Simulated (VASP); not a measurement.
# C (Fd-3m) in VASP: a series of runs

The runs below take C through single point, with r2SCAN, PBE.

Everything below comes from runs of VASP 6.6.1. Logs are shortened: lines on timing, memory, paths and dates and some standing lists are left out, and cuts for length are marked.

## 1. The cell of the first run

Symmetry: Fd-3m, No. 227, cubic system. Conventional cell: a = 3.560 Å, b = 3.560 Å, c = 3.560 Å, α = 90.00°, β = 90.00°, γ = 90.00°. C (site symmetry -43m) has 4 C at 1.54 Å within 2.1 Å.

## 2. Single point, r2SCAN

File POSCAR:

```
C
1.0
    0.0000000000      1.7801241411      1.7801241411
    1.7801241411      0.0000000000      1.7801241411
    1.7801241411      1.7801241411      0.0000000000
C
2
Direct
    0.0000000000      0.0000000000      0.0000000000
    0.2500000000      0.2500000000      0.2500000000
```

File INCAR.step1:

```
  PREC = Accurate
  ENCUT = 660
  ISMEAR = 0
  SIGMA = 0.01
  LREAL = F
  LASPH = T
  NELM = 120
  NBANDS = 11
  GGA = PE
  ALGO = Normal
  EDIFF = 1E-5
  LWAVE = T
  LCHARG = F
  GGA_COMPAT = F
```

File INCAR.step2:

```
  PREC = Accurate
  ENCUT = 660
  EDIFF = 1E-6
  ISMEAR = 0
  SIGMA = 0.01
  LREAL = F
  LASPH = T
  NELM = 120
  ALGO = Normal
  ISIF = 2
  LWAVE = F
  LCHARG = F
  METAGGA = R2SCAN
  LMIXTAU = T
  NBANDS = 11
  ISTART = 1
  GGA_COMPAT = F
```

File KPOINTS:

```
regular mesh
0
Gamma
  6 6 6
```

Potentials or basis: VASP PAW PBE potentials, release 64 (C).

Run with:

```bash
$ cat potpaw_PBE.64/C/POTCAR > POTCAR
$ cp INCAR.step1 INCAR
$ mpirun -np 1 vasp_std > vasp.out
$ cp INCAR.step2 INCAR
$ mpirun -np 1 vasp_std > vasp.out
```

OUTCAR:

```text
PREC = Accurate
   ENCUT = 660
   EDIFF = 1E-6
   ISMEAR = 0
   LREAL = F
   LASPH = T
   NELM = 120
   ISIF = 2
   METAGGA = R2SCAN
   ISTART = 1

 ion  position               nearest neighbor table
   1  0.000  0.000  0.000-   2 1.54   2 1.54   2 1.54   2 1.54
   2  0.250  0.250  0.250-   1 1.54   1 1.54   1 1.54   1 1.54

  LATTYP: Found a face centered cubic cell.
 ALAT       =     3.5602482822

  Lattice vectors:

 A1 = (   0.0000000000,   1.7801241411,   1.7801241411)
 A2 = (   1.7801241411,   0.0000000000,   1.7801241411)
 A3 = (   1.7801241411,   1.7801241411,   0.0000000000)

Analysis of symmetry for initial positions (statically):
=====================================================================
 Subroutine PRICEL returns:
 Original cell was already a primitive cell.

 Routine SETGRP: Setting up the symmetry group for a
 face centered cubic supercell.

 Subroutine GETGRP returns: Found 48 space group operations
 (whereof 24 operations were pure point group operations)
 out of a pool of 48 trial point group operations.

The static configuration has the point symmetry T_d .
 The point group associated with its full space group is O_h .

Analysis of symmetry for dynamics (positions and initial velocities):
=====================================================================
 Subroutine PRICEL returns:
 Original cell was already a primitive cell.

 Routine SETGRP: Setting up the symmetry group for a
 face centered cubic supercell.

 Subroutine GETGRP returns: Found 48 space group operations
 (whereof 24 operations were pure point group operations)
 out of a pool of 48 trial point group operations.

The dynamic configuration has the point symmetry T_d .
 The point group associated with its full space group is O_h .

 Subroutine INISYM returns: Found 48 space group operations
 (whereof 24 operations are pure point group operations),
 and found     1 'primitive' translations

----------------------------------------------------------------------------------------

                                     Primitive cell

  volume of cell :      11.2819

  direct lattice vectors                    reciprocal lattice vectors
     0.000000000  1.780124141  1.780124141    -0.280879287  0.280879287  0.280879287
     1.780124141  0.000000000  1.780124141     0.280879287 -0.280879287  0.280879287
     1.780124141  1.780124141  0.000000000     0.280879287  0.280879287 -0.280879287

  length of vectors
     2.517475703  2.517475703  2.517475703     0.486497196  0.486497196  0.486497196

  position of ions in fractional coordinates (direct lattice)
     0.000000000  0.000000000  0.000000000
     0.250000000  0.250000000  0.250000000

  ion indices of the primitive-cell ions
   primitive index   ion index
                 1           1
                 2           2

----------------------------------------------------------------------------------------

 KPOINTS: regular mesh

Automatic generation of k-mesh.
 Grid dimensions read from file:
 generate k-points for:    6    6    6

 Generating k-lattice:

  Cartesian coordinates                     Fractional coordinates (reciprocal lattice)
    -0.046813215  0.046813215  0.046813215     0.166666667  0.000000000  0.000000000
     0.046813215 -0.046813215  0.046813215     0.000000000  0.166666667  0.000000000
     0.046813215  0.046813215 -0.046813215     0.000000000  0.000000000  0.166666667

  Length of vectors
     0.081082866  0.081082866  0.081082866

  Shift w.r.t. Gamma in fractional coordinates (k-lattice)
     0.000000000  0.000000000  0.000000000

 Subroutine IBZKPT returns following result:
 ===========================================

 Found     16 irreducible k-points:

 Following reciprocal coordinates:
            Coordinates               Weight
  0.000000  0.000000  0.000000      1.000000
  0.166667  0.000000  0.000000      8.000000
  0.333333  0.000000  0.000000      8.000000
  0.500000  0.000000  0.000000      4.000000
  0.166667  0.166667  0.000000      6.000000
  0.333333  0.166667  0.000000     24.000000
[... 8 lines left out ...]
 -0.333333  0.333333  0.166667     24.000000
 -0.333333  0.500000  0.166667     12.000000
   k-points           NKPTS =     16   k-points in BZ     NKDIM =     16   number of bands    NBANDS=     11
   number of dos      NEDOS =    301   number of ions     NIONS =      2
   total plane-waves  NPLWV =  13824
   dimension x,y,z NGX =    24 NGY =   24 NGZ =   24
   dimension x,y,z NGXF=    48 NGYF=   48 NGZF=   48
   ions per type =               2
   NGX,Y,Z   is equivalent  to a cutoff of  15.85, 15.85, 15.85 a.u.
   NGXF,Y,Z  is equivalent  to a cutoff of  31.70, 31.70, 31.70 a.u.
 SYSTEM =  unknown system
   PREC   = accura    normal or accurate (medium, high low for compatibility)
   ISTART =      1    job   : 0-new  1-cont  2-samecut
   ICHARG =      0    charge: 1-file 2-atom 10-const
   ISPIN  =      1    spin polarized calculation?
   LNONCOLLINEAR =      F non collinear calculations
   LSORBIT =      F    spin-orbit coupling
   LASPH  =      T    aspherical Exc in radial PAW
   ENCUT  =  660.0 eV  48.51 Ry    6.96 a.u.   5.27  5.27  5.27*2*pi/ulx,y,z
   NELM   =    120;   NELMIN=  2; NELMDL=  0     # of ELM steps
   EDIFF  = 0.1E-05   stopping-criterion for ELM
   LREAL  =      F    real-space projection
   EDIFFG = 0.1E-04   stopping-criterion for IOM
   NSW    =      0    number of steps for IOM
   IBRION =     -1    ionic relax: 0-MD 1-quasi-New 2-CG
   NFREE  =      0    steps in history (QN), initial steepest desc. (CG)
   ISIF   =      2    stress and relaxation
   ISYM   =      2    0-nonsym 1-usesym 2-fastsym
   POTIM  = 0.5000    time-step for ionic-motion
   TEBEG  =    0.0;   TEEND  =   0.0 temperature during run
   PSTRESS=    0.0 pullay stress
   NELECT =       8.0000    total number of electrons
   NUPDOWN=      -1.0000    fix difference up-down
   EMIN   =  10.00;   EMAX   =-10.00  energy-range for DOS
   EFERMI =   0.00;   METHOD = LEGACY
   ISMEAR =     0;   SIGMA  =   0.01  broadening in eV -4-tet -1-fermi 0-gaus
   EFERMI_NEDOS =   21; number of points for ismear=-14 and -15
   IALGO  =     38    algorithm
   IMIX   =      4    mixing-type and parameters
     AMIX     =   0.40;   BMIX     =  1.00
     AMIX_MAG =   1.60;   BMIX_MAG =  1.00
  volume/ion in A,a.u.               =       5.64        38.07
  Fermi-wavevector in a.u.,A,eV,Ry     =   1.459860  2.758735 28.996616  2.131191
  Thomas-Fermi vector in A             =   2.576377
   LORBIT       =      0    0 simple, 1 ext, 2 COOP (PROOUT), +10 PAW based schemes
   METAGGA = R2SCAN    functional components
   LHFCALC =     F    Hartree Fock is set to
   AEXX    =    0.0000 exact exchange contribution
   IVDW    =     0    specifies the selected vdW correction
   LEPSILON=     F    determine dielectric tensor
   LRPA    =     F    only Hartree local field effects (RPA)
 non-spin polarized calculation
 Gauss-broadening in eV      SIGMA  =   0.01
  energy-cutoff  :      660.00
  volume of cell :       11.28
 maximum number of plane-waves:       444
 NGX is ok and might be reduce to    24
   NGX = 11   NGY = 11   NGZ = 11

 number of electron       8.0000000 magnetization

 Free energy of the ion-electron system (eV)
  ---------------------------------------------------
  ext. energy  EPLUGINS =         0.00000000
  ---------------------------------------------------
  free energy    TOTEN  =       -19.65897633 eV

  energy without entropy =      -19.65897633  energy(sigma->0) =      -19.65897633

 E-fermi :   9.8638     XC(G=0): -14.2854

 val. band max:        9.7926129882   @ k =   0.0000   0.0000   0.0000
 cond. band min:      14.1479534124   @ k =   0.3333   0.3333   0.0000
 fundamental gap:      4.3553404243
 Fermi energy:         9.8637903591

 k-point     1 :       0.0000    0.0000    0.0000
  band No.  band energies     occupation
      1     -12.9776      2.00000
      2       9.7926      2.00000
      3       9.7926      2.00000
      4       9.7926      2.00000
      5      15.6430      0.00000
      6      15.6430      0.00000
      7      15.6430      0.00000
      8      23.7409      0.00000
      9      30.2634      0.00000
     10      37.2403      0.00000
     11      37.2403      0.00000

 k-point     2 :       0.1667    0.0000    0.0000
  band No.  band energies     occupation
      1     -12.1743      2.00000
      2       5.7670      2.00000
      3       8.6948      2.00000
      4       8.6948      2.00000
      5      17.0833      0.00000
      6      17.0833      0.00000
      7      17.5675      0.00000
      8      24.5149      0.00000
      9      31.3266      0.00000
     10      33.5350      0.00000
     11      33.5350      0.00000

 k-point     3 :       0.3333    0.0000    0.0000
  band No.  band energies     occupation
      1      -9.8218      2.00000
      2      -0.1724      2.00000
      3       7.3121      2.00000
      4       7.3121      2.00000
      5      18.5087      0.00000
      6      18.5087      0.00000
      7      18.7386      0.00000
      8      26.0350      0.00000
      9      32.0022      0.00000
     10      34.0580      0.00000
     11      34.0580      0.00000

 k-point     4 :       0.5000    0.0000    0.0000
  band No.  band energies     occupation
      1      -7.0005      2.00000
      2      -4.3153      2.00000
      3       6.8001      2.00000
      4       6.8001      2.00000
      5      18.6910      0.00000
      6      18.6910      0.00000
      7      18.9964      0.00000
      8      26.5417      0.00000
      9      33.0783      0.00000
     10      35.3853      0.00000
     11      37.0690      0.00000

 k-point     5 :       0.1667    0.1667    0.0000
  band No.  band energies     occupation
      1     -11.9068      2.00000
      2       7.0443      2.00000
      3       7.0443      2.00000
      4       7.3557      2.00000
      5      14.9515      0.00000
      6      19.3404      0.00000
      7      19.3404      0.00000
      8      23.1369      0.00000
      9      30.5642      0.00000
     10      31.9536      0.00000
     11      38.6088      0.00000
[... 99 lines left out ...]
 k-point    13 :       0.5000    0.5000    0.0000
  band No.  band energies     occupation
      1      -3.8347      2.00000
      2      -3.8347      2.00000
      3       3.0985      2.00000
      4       3.0985      2.00000
      5      14.8033      0.00000
      6      14.8033      0.00000
      7      27.7500      0.00000
      8      27.7500      0.00000
      9      34.5117      0.00000
     10      34.5117      0.00000
     11      43.7243      0.00000

 k-point    14 :       0.5000    0.3333    0.1667
  band No.  band energies     occupation
      1      -7.7883      2.00000
      2       0.4727      2.00000
      3       2.0481      2.00000
      4       4.6857      2.00000
      5      17.9078      0.00000
      6      20.4073      0.00000
      7      21.7828      0.00000
      8      24.8595      0.00000
      9      31.7605      0.00000
     10      33.0919      0.00000
     11      38.3040      0.00000

 k-point    15 :      -0.3333    0.3333    0.1667
  band No.  band energies     occupation
      1      -5.1159      2.00000
      2      -2.6424      2.00000
      3       1.4778      2.00000
      4       3.5168      2.00000
      5      19.1154      0.00000
      6      20.3556      0.00000
      7      24.3531      0.00000
      8      24.6358      0.00000
      9      29.0097      0.00000
     10      34.6669      0.00000
     11      38.4928      0.00000

 k-point    16 :      -0.3333    0.5000    0.1667
  band No.  band energies     occupation
      1      -3.2907      2.00000
      2      -3.2907      2.00000
      3       1.5460      2.00000
      4       1.5460      2.00000
      5      18.4718      0.00000
      6      18.4718      0.00000
      7      25.1951      0.00000
      8      25.1951      0.00000
      9      32.8536      0.00000
     10      32.8536      0.00000
     11      42.0010      0.00000

------------------------ aborting loop because EDIFF is reached ----------------------------------------

  FORCE on cell =-STRESS in cart. coord.  units (eV):
  Direction    XX          YY          ZZ          XY          YZ          ZX
  --------------------------------------------------------------------------------------
  -------------------------------------------------------------------------------------
  Total        0.0153088      0.0153088      0.0153088      0.0000000      0.0000000      0.0000000
  in kB        2.1740520      2.1740520      2.1740520      0.0000000      0.0000000      0.0000000
  external PRESSURE =       2.1740520 kB  Pullay stress =       0.0000000 kB

 VOLUME and BASIS-vectors are now :
 -----------------------------------------------------------------------------
  energy-cutoff  :      660.00
  volume of cell :       11.28
      direct lattice vectors                 reciprocal lattice vectors
     0.000000000  1.780124141  1.780124141    -0.280879287  0.280879287  0.280879287
     1.780124141  0.000000000  1.780124141     0.280879287 -0.280879287  0.280879287
     1.780124141  1.780124141  0.000000000     0.280879287  0.280879287 -0.280879287

 POSITION                                       TOTAL-FORCE (eV/Angst)
 -----------------------------------------------------------------------------------
      0.00000      0.00000      0.00000         0.000000      0.000000      0.000000
      0.89006      0.89006      0.89006        -0.000000     -0.000000     -0.000000
 -----------------------------------------------------------------------------------
    total drift:                               -0.000000      0.000000      0.000000

  FREE ENERGIE OF THE ION-ELECTRON SYSTEM (eV)
  ---------------------------------------------------
  free  energy   TOTEN  =       -19.6589763269 eV

  energy  without entropy=      -19.6589763269  energy(sigma->0) =      -19.65897633
```

Wall time 21 s (1 thread of Intel Xeon 8259CL, shared host); peak memory 0.13 GiB.

What came out:

* Free energy: -19.6590 eV
* Pressure: 0.2 GPa
* Band gap on the k mesh: 4.36 eV, indirect (least direct gap 5.85 eV)

Caveat: the k points lie up to 0.51 Å⁻¹ apart; the PAW data sets were made with another functional, which shifts forces and pressure a little.

## 3. Single point, PBE

File INCAR:

```
PREC = Accurate
ENCUT = 600
EDIFF = 1E-6
ISMEAR = 0
SIGMA = 0.01
LREAL = F
LASPH = T
NELM = 120
ALGO = Normal
ISIF = 2
LWAVE = F
LCHARG = F
GGA = PE
NBANDS = 11
GGA_COMPAT = F
```

File KPOINTS:

```
regular mesh
0
Gamma
  12 12 12
```

POSCAR is that of step 2.

Potentials or basis: VASP PAW PBE potentials, release 64 (C).

Run with:

```bash
$ cat potpaw_PBE.64/C/POTCAR > POTCAR
$ mpirun -np 1 vasp_std > vasp.out
```

It took 12 s on 1 thread of Intel Xeon 8259CL, shared host; peak memory 0.12 GiB.

It converged, with:

| Property | Result |
| --- | --- |
| Free energy | -18.1886 eV |
| Pressure | 4.2 GPa |
| Band gap on the k mesh | 4.17 eV, indirect (least direct gap 5.61 eV) |

Levels at points of the mesh, in eV from the valence-band top:
```
           k point  band 1  band 2  band 3  band 4  band 5  band 6  band 7  band 8  band 9
(0.00, 0.00, 0.00)  -21.55    0.00    0.00    0.00    5.61    5.61    5.61   13.46   19.37
(0.50, 0.00, 0.00)  -15.74  -13.43   -2.81   -2.81    8.48    8.48    8.92   15.75   21.97
(0.50, 0.50, 0.00)  -12.80  -12.80   -6.33   -6.33    4.77    4.77   16.89   16.89   23.33
```

A k mesh can miss the band edges. As with any semilocal functional, this PBE gap is likely too small.
